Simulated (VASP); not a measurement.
Hf7GaO15 (a cell with a defect), 23 atoms in the cell. The cell holds a defect, 23 atoms: a = 7.471 Å, b = 6.784 Å, c = 7.336 Å, α = 63.75°, β = 65.72°, γ = 61.72°. 

* Program: VASP 6.6.1
* Task: single point
* Functional: LDA
* Potentials or basis: VASP PAW LDA potentials, release 64 (Hf_pv, Ga_d, O)
* Cutoff: 520 eV
* k mesh: 1 × 1 × 1, shifted
* Occupations: fermi-dirac, width 0.01 eV
* Spin: no spin polarisation
* Dipole correction: no
* Charge: 1
* Further INCAR settings: ALGO = Normal; EDIFF = 1e-06; NBANDS = 104; NELECT = 172.0

Potentials or basis: VASP PAW LDA potentials, release 64 (Hf_pv, Ga_d, O).

Command:

```console
$ cat potpaw_LDA.64/Hf_pv/POTCAR potpaw_LDA.64/Ga_d/POTCAR potpaw_LDA.64/O/POTCAR > POTCAR
$ mpirun -np 1 vasp_std > vasp.out
```

Hardware: 1 thread of Intel Xeon 8481C (shared host).

Question: How long does it take, and how much memory?

Answer: Run time: 2.1 min on 1 thread of Intel Xeon 8481C (shared host), peak memory 0.32 GiB. Counts: scf iterations 16, k points 2.
